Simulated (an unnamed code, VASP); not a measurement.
# ZnO: VASP beside the unnamed code

```xyz
2
Lattice="0.0000 2.1649 2.1649 2.1649 0.0000 2.1649 2.1649 2.1649 0.0000" Properties=species:S:1:pos:R:3 pbc="T T T"
Zn    0.0000    0.0000    0.0000
O     2.1649    2.1649    2.1649
```

Alike in both runs: task single point; functional HSE06; k mesh 8 × 8 × 8; occupations gaussian, width 0.02 eV; no spin polarisation.

|  | VASP | unnamed code |
| --- | --- | --- |
| version | VASP 6.6.1 | unnamed code |
| potentials or method | VASP PAW PBE potentials, release 64 (Zn, O) | scalar-relativistic, plane waves, PAW |
| plane-wave cutoff (eV) | 520 | 420 |
| valence electrons in the cell | 18 | 18 |

|  | VASP | unnamed code | unnamed code less VASP |
| --- | --- | --- | --- |
| gap on the k mesh at the Fermi level (eV) | 2.42 | 2.49 | +0.061 |
| least direct gap on the mesh (eV) | 3.51 | 3.55 | +0.047 |
| pressure (GPa) | -5.4 | -6.7 | -1.25 |

With one functional, cell and mesh, what is left measures potentials, basis and numerics. The unnamed code's warnings: stress exchange threshold loose, stress scf threshold loose.

Time and hardware:

|  | VASP | unnamed code |
| --- | --- | --- |
| wall time | not given | 252 s |
| run on | 2 cores (one MPI rank each) | 1 thread |
| processor | Intel Xeon Platinum 8488C (Sapphire Rapids) | Arm Neoverse V1 |
| launch command | `mpirun -np 2 vasp_std > vasp.out` | `dft run input.yaml --threads 1 --pin off --max-ram 2560MiB --backend cpu --events-out ev --progress --plain --runs-dir out` |

Each run was timed once on a shared host, so it is rough. A time includes anything else that the run computed. The unnamed code was a development build.
